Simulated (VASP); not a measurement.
# Mg7MnS8 (a cell with a defect) in VASP: further runs

Mg7MnS8 (a cell with a defect) is run at these levels: PBEsol; tasks: single point.

Program: VASP 6.6.1. These are calculated values, not measurements. Logs are shortened: lines on timing, memory, paths and dates and some standing lists are left out, and cuts for length are marked.

## Step 1: The cell of the first run

The cell holds a defect, 16 atoms: a = 7.328 Å, b = 7.328 Å, c = 7.328 Å, α = 60.00°, β = 60.00°, γ = 60.00°.

## Step 2: Single point, PBEsol

Input file INCAR:

```
SYSTEM = Mg7MnS8
ALGO = Normal ; EDIFF = 1E-6
ENCUT = 400 ; GGA = PS
GGA_COMPAT = .False. ; ISIF = 2
ISMEAR = -1 ; ISYM = -1
LASPH = .True. ; LCHARG = .False.
LREAL = Auto ; LWAVE = .False.
NBANDS = 52 ; NELECT = 74.0
NELM = 120 ; PREC = Accurate
SIGMA = 0.05
```

Input file KPOINTS:

```
explicit points
4
Reciprocal
  0.25000000   0.25000000   0.25000000 2
  0.25000000   0.25000000   0.75000000 2
  0.25000000   0.75000000   0.25000000 2
  0.25000000   0.75000000   0.75000000 2
```

Input file POSCAR:

```
Mg7MnS8
1.0
    0.0000000000      5.1819800000      5.1819800000
    5.1819800000      0.0000000000      5.1819800000
    5.1819800000      5.1819800000      0.0000000000
S Mg Mn
8 7 1
Direct
    0.7569500000      0.2592630000      0.2466750000
    0.2662030000      0.7248400000      0.7638660000
    0.2576270000      0.7550540000      0.2653210000
    0.7613850000      0.2468340000      0.7661990000
    0.2242420000      0.2498860000      0.7707400000
    0.7499900000      0.7253560000      0.2652780000
    0.2687160000      0.2463440000      0.2481480000
    0.7585230000      0.7655640000      0.7390850000
    0.0054420000      0.9888740000      0.0108520000
    0.9812300000      0.9692220000      0.5243320000
    0.5073720000      0.4918030000      0.0015470000
    0.0220330000      0.5096760000      0.9965080000
    0.5112690000      0.0048190000      0.4835920000
    0.5018160000      0.9964110000      0.9847210000
    0.9963100000      0.4827150000      0.5107340000
    0.5084480000      0.4795360000      0.4857750000
```

Potentials or basis: VASP PAW PBE potentials, release 64 (S, Mg, Mn_pv).

Run with:

```
> cat potpaw_PBE.64/S/POTCAR potpaw_PBE.64/Mg/POTCAR potpaw_PBE.64/Mn_pv/POTCAR > POTCAR
> mpirun -np 1 vasp_std > vasp.out
```

OUTCAR:

```text
SYSTEM = Mg7MnS8
   EDIFF = 1E-6
   ENCUT = 400
   GGA = PS
   ISIF = 2
   ISMEAR = -1
   ISYM = -1
   LASPH = .True.
   LREAL = Auto
   NELECT = 74.0
   NELM = 120
   PREC = Accurate

 ion  position               nearest neighbor table
   1  0.757  0.259  0.247-  16 2.39  11 2.57  13 2.59  10 2.62   9 2.63  12 2.67
   2  0.266  0.725  0.764-  12 2.38  11 2.48   9 2.65  16 2.72  10 2.73  13 2.73
   3  0.258  0.755  0.265-  16 2.46  10 2.47  14 2.53   9 2.63  11 2.73  15 2.77
   4  0.761  0.247  0.766-  15 2.44  11 2.49   9 2.53  14 2.66  10 2.71  16 2.78
   5  0.224  0.250  0.771-   9 2.49  15 2.53  12 2.54  14 2.56  16 2.68  13 2.77
   6  0.750  0.725  0.265-  12 2.53  16 2.53  15 2.55  13 2.59   9 2.69  14 2.74
   7  0.269  0.246  0.248-  13 2.48  11 2.51  12 2.58  15 2.59  14 2.67  10 2.93
   8  0.759  0.766  0.739-  10 2.21  14 2.47  13 2.61  15 2.66  12 2.70  11 2.72
   9  0.005  0.989  0.011-   5 2.49   4 2.53   1 2.63   3 2.63   2 2.65   6 2.69  12 3.51  13 3.54
                            14 3.57  10 3.61  15 3.64
  10  0.981  0.969  0.524-   8 2.21   3 2.47   1 2.62   4 2.71   2 2.73   7 2.93  12 3.43  14 3.45
                            13 3.47  15 3.56   9 3.61
  11  0.507  0.492  0.002-   2 2.48   4 2.49   7 2.51   1 2.57   8 2.72   3 2.73  12 3.51  13 3.55
                            15 3.59  14 3.62
  12  0.022  0.510  0.997-   2 2.38   6 2.53   5 2.54   7 2.58   1 2.67   8 2.70  10 3.43   9 3.51
                            11 3.51  15 3.59  14 3.65
  13  0.511  0.005  0.484-   7 2.48   6 2.59   1 2.59   8 2.61   2 2.73   5 2.77  10 3.47   9 3.54
                            11 3.55  14 3.61  15 3.64
  14  0.502  0.996  0.985-   8 2.47   3 2.53   5 2.56   4 2.66   7 2.67   6 2.74  10 3.45   9 3.57
                            13 3.61  11 3.62  12 3.65
  15  0.996  0.483  0.511-   4 2.44   5 2.53   6 2.55   7 2.59   8 2.66   3 2.77  10 3.56  12 3.59
                            11 3.59   9 3.64  13 3.64
  16  0.508  0.480  0.486-   1 2.39   3 2.46   6 2.53   5 2.68   2 2.72   4 2.78

IMPORTANT INFORMATION: All symmetrisations will be switched off!
NOSYMM: (Re-)initialisation of all symmetry stuff for point group C_1.

----------------------------------------------------------------------------------------

                                     Primitive cell

  volume of cell :     278.3026

  direct lattice vectors                    reciprocal lattice vectors
     0.000000000  5.181980000  5.181980000    -0.096488215  0.096488215  0.096488215
     5.181980000  0.000000000  5.181980000     0.096488215 -0.096488215  0.096488215
     5.181980000  5.181980000  0.000000000     0.096488215  0.096488215 -0.096488215

  length of vectors
     7.328426396  7.328426396  7.328426396     0.167122491  0.167122491  0.167122491

  position of ions in fractional coordinates (direct lattice)
     0.756950000  0.259263000  0.246675000
     0.266203000  0.724840000  0.763866000
     0.257627000  0.755054000  0.265321000
     0.761385000  0.246834000  0.766199000
     0.224242000  0.249886000  0.770740000
     0.749990000  0.725356000  0.265278000
[... 8 lines left out ...]
     0.996310000  0.482715000  0.510734000
     0.508448000  0.479536000  0.485775000

  ion indices of the primitive-cell ions
   primitive index   ion index
                 1           1
                 2           2
                 3           3
                 4           4
                 5           5
                 6           6
[... 8 lines left out ...]
                15          15
                16          16

----------------------------------------------------------------------------------------

 KPOINTS: explicit points

Read explicit list of k-points.

 Found      4 k-points:

 Following reciprocal coordinates:
            Coordinates               Weight
  0.250000  0.250000  0.250000      0.250000
  0.250000  0.250000  0.750000      0.250000
  0.250000  0.750000  0.250000      0.250000
  0.250000  0.750000  0.750000      0.250000
   k-points           NKPTS =      4   k-points in BZ     NKDIM =      4   number of bands    NBANDS=     52
   number of dos      NEDOS =    301   number of ions     NIONS =     16
   total plane-waves  NPLWV = 110592
   dimension x,y,z NGX =    48 NGY =   48 NGZ =   48
   dimension x,y,z NGXF=    96 NGYF=   96 NGZF=   96
   ions per type =               8   7   1
   NGX,Y,Z   is equivalent  to a cutoff of  10.89, 10.89, 10.89 a.u.
   NGXF,Y,Z  is equivalent  to a cutoff of  21.78, 21.78, 21.78 a.u.
 SYSTEM =  Mg7MnS8
   PREC   = accura    normal or accurate (medium, high low for compatibility)
   ISTART =      0    job   : 0-new  1-cont  2-samecut
   ICHARG =      2    charge: 1-file 2-atom 10-const
   ISPIN  =      1    spin polarized calculation?
   LNONCOLLINEAR =      F non collinear calculations
   LSORBIT =      F    spin-orbit coupling
   LASPH  =      T    aspherical Exc in radial PAW
   ENCUT  =  400.0 eV  29.40 Ry    5.42 a.u.  11.95 11.95 11.95*2*pi/ulx,y,z
   NELM   =    120;   NELMIN=  2; NELMDL= -5     # of ELM steps
   EDIFF  = 0.1E-05   stopping-criterion for ELM
   LREAL  =      T    real-space projection
   EDIFFG = 0.1E-04   stopping-criterion for IOM
   NSW    =      0    number of steps for IOM
   IBRION =     -1    ionic relax: 0-MD 1-quasi-New 2-CG
   NFREE  =      0    steps in history (QN), initial steepest desc. (CG)
   ISIF   =      2    stress and relaxation
   ISYM   =     -1    0-nonsym 1-usesym 2-fastsym
   POTIM  = 0.5000    time-step for ionic-motion
   TEBEG  =    0.0;   TEEND  =   0.0 temperature during run
   PSTRESS=    0.0 pullay stress
   NELECT =      74.0000    total number of electrons
   NUPDOWN=      -1.0000    fix difference up-down
   EMIN   =  10.00;   EMAX   =-10.00  energy-range for DOS
   EFERMI =   0.00;   METHOD = LEGACY
   ISMEAR =    -1;   SIGMA  =   0.05  broadening in eV -4-tet -1-fermi 0-gaus
   EFERMI_NEDOS =   21; number of points for ismear=-14 and -15
   IALGO  =     38    algorithm
   IMIX   =      4    mixing-type and parameters
     AMIX     =   0.40;   BMIX     =  1.00
     AMIX_MAG =   1.60;   BMIX_MAG =  1.00
  volume/ion in A,a.u.               =      17.39       117.38
  Fermi-wavevector in a.u.,A,eV,Ry     =   1.052720  1.989353 15.078250  1.108220
  Thomas-Fermi vector in A             =   2.187814
   LORBIT       =      0    0 simple, 1 ext, 2 COOP (PROOUT), +10 PAW based schemes
   GGA     = PS    functional components
   LHFCALC =     F    Hartree Fock is set to
   AEXX    =    0.0000 exact exchange contribution
   IVDW    =     0    specifies the selected vdW correction
   LEPSILON=     F    determine dielectric tensor
   LRPA    =     F    only Hartree local field effects (RPA)
 non-spin polarized calculation
  energy-cutoff  :      400.00
  volume of cell :      278.30
 maximum number of plane-waves:      5053
 NGX is ok and might be reduce to    48
   NGX = 23   NGY = 23   NGZ = 23

 number of electron      73.9999997 magnetization

 Free energy of the ion-electron system (eV)
  ---------------------------------------------------
  ext. energy  EPLUGINS =         0.00000000
  ---------------------------------------------------
  free energy    TOTEN  =       -80.07523106 eV

  energy without entropy =      -79.92962484  energy(sigma->0) =      -80.00242795

 E-fermi :   4.3714     XC(G=0):  -9.9562

 val. band max:        4.3713088685   @ k =   0.2500   0.2500   0.7500
 cond. band min:       4.3895313377   @ k =   0.2500   0.2500   0.7500
 fundamental gap:      0.0182224692
 Fermi energy:         4.3713959534

 k-point     1 :       0.2500    0.2500    0.2500
  band No.  band energies     occupation
      1     -43.4897      2.00000
      2     -43.4432      2.00000
      3     -43.3939      2.00000
      4      -8.8064      2.00000
      5      -7.8777      2.00000
      6      -7.7201      2.00000
[... 41 lines left out ...]
     48       9.1193      0.00000
     49       9.1819      0.00000

 k-point     2 :       0.2500    0.2500    0.7500
  band No.  band energies     occupation
      1     -43.4898      2.00000
      2     -43.4433      2.00000
      3     -43.3939      2.00000
      4      -8.4509      2.00000
      5      -8.1450      2.00000
      6      -7.8030      2.00000
[... 41 lines left out ...]
     48       9.6337      0.00000
     49       9.8215      0.00000

 k-point     3 :       0.2500    0.7500    0.2500
  band No.  band energies     occupation
      1     -43.4898      2.00000
      2     -43.4433      2.00000
      3     -43.3939      2.00000
      4      -8.4441      2.00000
      5      -8.1728      2.00000
      6      -7.7981      2.00000
[... 41 lines left out ...]
     48       9.6801      0.00000
     49       9.7733      0.00000

 k-point     4 :       0.2500    0.7500    0.7500
  band No.  band energies     occupation
      1     -43.4898      2.00000
      2     -43.4433      2.00000
      3     -43.3939      2.00000
      4      -8.4525      2.00000
      5      -8.1491      2.00000
      6      -7.7665      2.00000
[... 41 lines left out ...]
     48       9.7008      0.00000
     49       9.7967      0.00000
 [bands above 49 left out]

------------------------ aborting loop because EDIFF is reached ----------------------------------------

  FORCE on cell =-STRESS in cart. coord.  units (eV):
  Direction    XX          YY          ZZ          XY          YZ          ZX
  --------------------------------------------------------------------------------------
  -------------------------------------------------------------------------------------
  Total      -14.0971945    -13.8104997     -9.0938177     -0.4933462     -0.5216229     -0.5344527
  in kB      -81.1570178    -79.5065270    -52.3527659     -2.8401754     -3.0029636     -3.0768243
  external PRESSURE =     -71.0054369 kB  Pullay stress =       0.0000000 kB

 VOLUME and BASIS-vectors are now :
 -----------------------------------------------------------------------------
  energy-cutoff  :      400.00
  volume of cell :      278.30
      direct lattice vectors                 reciprocal lattice vectors
     0.000000000  5.181980000  5.181980000    -0.096488215  0.096488215  0.096488215
     5.181980000  0.000000000  5.181980000     0.096488215 -0.096488215  0.096488215
     5.181980000  5.181980000  0.000000000     0.096488215  0.096488215 -0.096488215

 POSITION                                       TOTAL-FORCE (eV/Angst)
 -----------------------------------------------------------------------------------
      2.62176      5.20076      5.26600         1.096082      0.159568     -0.140208
      7.71444      5.33780      5.13557        -0.746486     -0.605833      0.939921
      5.28756      2.70991      5.24769        -0.794877      0.987344     -0.403723
      5.24952      7.91591      5.22457        -0.664710     -1.167152     -0.614994
      5.28886      5.15598      2.45692        -0.639530      0.231383      1.590834
      5.13345      5.26110      7.64521         0.118486     -0.237331     -0.782384
[... 8 lines left out ...]
      5.14803      7.80947      7.66428        -0.188048     -0.040673      0.420305
      5.00222      5.15204      5.11971         0.791437      0.056076      0.294066
 -----------------------------------------------------------------------------------
    total drift:                               -0.000363      0.001476      0.001351

  FREE ENERGIE OF THE ION-ELECTRON SYSTEM (eV)
  ---------------------------------------------------
  free  energy   TOTEN  =       -80.0752310612 eV

  energy  without entropy=      -79.9296248374  energy(sigma->0) =      -80.00242795
```

Run time: 80 s. Hardware: 1 thread of Intel Xeon 6975P-C (Granite Rapids), shared host; peak memory 0.31 GiB.

Results:

```yaml
Free_energy: -80.0752 eV
Largest_force: 2.565 eV/Å
```

Forces in eV/Å, atoms in the order of the input:
```
S    1.096  0.160 -0.140
S   -0.746 -0.606  0.940
S   -0.795  0.987 -0.404
S   -0.665 -1.167 -0.615
S   -0.640  0.231  1.591
S    0.118 -0.237 -0.782
S    0.101 -0.041 -0.462
S   -0.128 -0.033 -2.262
Mg  -0.331 -0.025 -0.242
Mg   0.446  0.334  2.503
Mg   0.225  0.014  0.062
Mg  -0.092  0.067 -0.707
Mg   0.179  0.040 -0.454
Mg   0.628  0.260  0.258
Mg  -0.188 -0.041  0.420
Mn   0.791  0.056  0.294
```

Levels at points of the mesh, in eV from the Fermi level:
```
           k point  band 35  band 36  band 37  band 38  band 39  band 40
(0.25, 0.25, 0.25)    -0.58    -0.12    -0.08    -0.05     0.98     1.10
```

Caveat: the cell carries a net charge on a neutralising background, which shifts energy and pressure; the cell is charged against a uniform background, so pressure and absolute levels hang on convention; the PAW data sets were made with another functional, which shifts forces and pressure a little; the run has no spin polarisation; semilocal functionals often make such compounds metallic where correlation or magnetic order opens a gap, which also shifts bond lengths. Spin polarisation is off, so any magnetic state and its effect on volume and gap are missing.

## Step 3: Single point, PBEsol

Input file INCAR:

```
PREC     = Accurate       # precision mode
ENCUT    = 400            # plane-wave cutoff, eV
EDIFF    = 1E-6           # SCF threshold, eV
ISMEAR   = -1             # smearing method
SIGMA    = 0.05           # smearing width, eV
LREAL    = Auto         
LASPH    = T              # aspherical terms in the spheres
NELM     = 120            # most SCF steps
ALGO     = Normal         # electronic algorithm
ISIF     = 2              # what is computed and relaxed
LWAVE    = F              # write WAVECAR
LCHARG   = T              # write CHGCAR
GGA      = PS             # functional
LELF     = T              # ELF
LVHAR    = T            
NBANDS   = 52             # bands
NELECT   = 74.0         
GGA_COMPAT= F            
ISYM     = -1
```

KPOINTS is that of step 2.

POSCAR is that of step 2.

Potentials or basis: VASP PAW PBE potentials, release 64 (S, Mg, Mn_pv).

Run with:

```
> cat potpaw_PBE.64/S/POTCAR potpaw_PBE.64/Mg/POTCAR potpaw_PBE.64/Mn_pv/POTCAR > POTCAR
> mpirun -np 1 vasp_std > vasp.out
```

Wall time 70 s (1 thread of Intel Xeon 6975P-C (Granite Rapids), shared host); peak memory 0.31 GiB.

Results (log left out):

* Free energy: -80.0752 eV
* Largest force: 2.565 eV/Å

Forces in eV/Å, atoms in the order of the input:
```
S    1.096  0.160 -0.140
S   -0.746 -0.606  0.940
S   -0.795  0.987 -0.404
S   -0.665 -1.167 -0.615
S   -0.640  0.231  1.591
S    0.118 -0.237 -0.782
S    0.101 -0.041 -0.462
S   -0.128 -0.033 -2.262
Mg  -0.331 -0.025 -0.242
Mg   0.446  0.334  2.503
Mg   0.225  0.014  0.062
Mg  -0.092  0.067 -0.707
Mg   0.179  0.040 -0.454
Mg   0.628  0.260  0.258
Mg  -0.188 -0.041  0.420
Mn   0.791  0.056  0.294
```

Levels at points of the mesh, in eV from the Fermi level:
```csv
k point,band 35,band 36,band 37,band 38,band 39,band 40
"(0.25, 0.25, 0.25)",-0.58,-0.12,-0.08,-0.05,0.98,1.10
```

Caveat: the cell carries a net charge on a neutralising background, which shifts energy and pressure; the cell is charged against a uniform background, so pressure and absolute levels hang on convention; the PAW data sets were made with another functional, which shifts forces and pressure a little; the run has no spin polarisation; semilocal functionals often make such compounds metallic where correlation or magnetic order opens a gap, which also shifts bond lengths.

(Part 1 of 2 ends here.)
